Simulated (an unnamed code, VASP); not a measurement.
SnSe: VASP beside the unnamed code

INCAR

```
SYSTEM = SnSe
PREC = Accurate
ENCUT = 520
EDIFF = 1E-7
ISMEAR = 0
SIGMA = 0.05
LREAL = .FALSE.
LASPH = .TRUE.
NELM = 80
ALGO = Normal
ISIF = 2
LWAVE = .FALSE.
LCHARG = .TRUE.
GGA = CA
LELF = .TRUE.
LVHAR = .TRUE.
NBANDS = 28
```

The input KPOINTS:

```
Automatic mesh
0
G
  8 8 4
  0 0 0
```

Contents of POSCAR:

```
SnSe
1.0
    4.1513222573      0.0000000000      0.0000000000
    0.0000000000      4.1513222573      0.0000000000
    0.0000000000      0.0000000000     11.7117061173
Sn Se
2 2
Direct
    0.5000000000      0.0000000000      0.3722291100
    0.0000000000      0.5000000000      0.6277708900
    0.5000000000      0.0000000000      0.6160394900
    0.0000000000      0.5000000000      0.3839605100
```

Input for the unnamed code:

```yaml
crystal:
  lattice:
    - [4.1513222573, 0.0, 0.0]
    - [0.0, 4.1513222573, 0.0]
    - [0.0, 0.0, 11.7117061173]
  atoms:
    - { symbol: Sn, position: [0.5, 0.0, 0.37222911] }
    - { symbol: Sn, position: [0.0, 0.5, 0.62777089] }
    - { symbol: Se, position: [0.5, 0.0, 0.61603949] }
    - { symbol: Se, position: [0.0, 0.5, 0.38396051] }
basis:
  ecutwfc: 420
kpoints:
  mp_grid: { grid: [8, 8, 4] }
hamiltonian:
  xc: lda
scf:
  occupations: { method: gaussian, width: 0.05 }
output:
  forces: true
  stress: true
  eigenvalues: true
```

Alike in both runs: task single point; functional LDA; k mesh 8 × 8 × 4; occupations gaussian, width 0.05 eV; no spin polarisation.

```csv
,VASP,unnamed code
version,VASP 6.6.1,unnamed code
potentials or method,"VASP PAW LDA potentials, release 64 (Sn_d, Se)","scalar-relativistic, plane waves, PAW"
plane-wave cutoff (eV),520,420
valence electrons in the cell,40,60
```

The unnamed code gave:

```
gap on the k mesh at the Fermi level (eV) : 0.87
least direct gap on the mesh (eV)         : 1.04
rms of the force components (eV/Å)        : 0.338
```

Question: What did VASP give for the same quantities?

Answer: gap on the k mesh at the Fermi level (eV): 0.85; least direct gap on the mesh (eV): 1.03; rms of the force components (eV/Å): 0.331.

LDA's correlation is that of Perdew and Zunger in VASP and of Perdew and Wang (1992) in the unnamed code. Atom by atom the forces differ by 0.008 eV/Å (rms over components). VASP's potentials hold 40 valence electrons a cell and the unnamed code's 60, so a difference there can come from the potentials and not from the codes.

How long it took:

- unnamed code: 10 s of wall time on 1 thread (processor not recorded), started by `dft run input.yaml --threads 1 --pin off --max-ram 1228MiB --backend cpu --events-out ev --progress --plain --runs-dir out`.

Each time is that of a single run on a shared host, so it is rough. A run may also have computed things that aren't shown. The unnamed code was a development build.
